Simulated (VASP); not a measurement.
Runs of VASP 6.6.1 on V. The structure is that of space group Fd-3m (No. 227), or close to it. The cells are those of the table. This isn't the form of V at room conditions, which is bcc.

```tsv
task	spin	cell	gap on the mesh (eV)	pressure (GPa)	moment (μB)
single point	collinear, antiferromagnetic start	a = 3.866 Å, angles 60.0°, 2 atoms	none	-4.5	0.00
single point	non-collinear, typed start, SOC	a = 3.866 Å, angles 60.0°, 2 atoms	-	0.3	3.75
single point	off	a = 3.866 Å, angles 60.0°, 2 atoms	none	-4.5	-
electric field gradients	collinear, ferromagnetic start	a = 3.929 Å, angles 60.0°, 2 atoms	none	-2.5	(a)
single point	collinear, ferromagnetic start	a = 3.866 Å, angles 60.0°, 2 atoms	none	0.3	3.75
```

Alike in all rows: level PBE; potentials or basis VASP PAW PBE potentials, release 64 (V_sv); k mesh 10 × 10 × 10; cutoff (eV) 520; smearing fermi-dirac 0.08 eV.

Task: Estimate the missing entries.

Result: (a) 3.83.

Caveats: the cell stands under tension (at least some runs).

A gap of «none» marks levels without a gap at the run's occupations.

Time and hardware: 5 timed runs behind this (inputs of 2 atoms) took 42 s to 24 min of wall time each (median 2.8 min), on one MPI rank of Intel Xeon 8259CL or Intel Xeon Platinum 8375C (Ice Lake). The hosts were shared with other jobs.
